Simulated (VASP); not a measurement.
A run of VASP 6.6.1 is set up as follows.

POSCAR

```
SnO2
1.0
    1.6436075151      0.9489372362      4.8793048089
   -1.6436075151      0.9489372362      4.8793048089
    0.0000000000     -1.8978744724      4.8793048089
Sn O
1 2
Direct
    0.5000000000      0.5000000000      0.5000000000
    0.2371700000      0.2371700000      0.2371700000
    0.7628300000      0.7628300000      0.7628300000
```

INCAR.step1

```
PREC = Accurate ; ENCUT = 520
ISMEAR = 0 ; SIGMA = 0.01
LREAL = F ; LASPH = T
NELM = 60 ; NBANDS = 20
GGA = PE ; ALGO = Normal
EDIFF = 1E-4 ; LWAVE = T
LCHARG = F
```

File INCAR.step2:

```
PREC = Accurate ; ENCUT = 520
EDIFF = 1E-6 ; ISMEAR = 0
SIGMA = 0.01 ; LREAL = F
LASPH = T ; NELM = 60
ALGO = Normal ; ISIF = 2
LWAVE = F ; LCHARG = T
METAGGA = R2SCAN ; LMIXTAU = T
LELF = T ; LVHAR = T
NBANDS = 20 ; ISTART = 1
```

The input KPOINTS:

```
Automatic mesh
0
Gamma
  8 8 8
```

Potentials or basis: VASP PAW PBE potentials, release 64 (Sn_d, O).

Command:

```sh
$ cat potpaw_PBE.64/Sn_d/POTCAR potpaw_PBE.64/O/POTCAR > POTCAR
$ cp INCAR.step1 INCAR
$ mpirun -np 1 vasp_std > vasp.out
$ cp INCAR.step2 INCAR
$ mpirun -np 1 vasp_std > vasp.out
```

Problem. Predict the band gap on the k mesh.

Solution. 2.10 eV (least direct gap 2.17 eV).

Problem. Predict the largest force.

Solution. 1.024 eV/Å.

Problem. Predict the pressure.

Solution. -12.3 GPa.

Stress tensor (GPa, compression positive):
```
-13.81   0.00   0.00
  0.00 -13.81   0.00
  0.00   0.00  -9.19
```

Caveat: the cell stands under tension; the PAW data sets were made with another functional, which shifts forces and pressure a little; spin-orbit coupling is left out, which moves the levels of the heavy elements. A k mesh can miss the band edges.

Run time: the r2SCAN single point behind this (3 atoms in its input) took 6.7 min of wall time on one MPI rank of Intel Xeon Platinum 8559C (Emerald Rapids). The host was shared, so the time is rough.
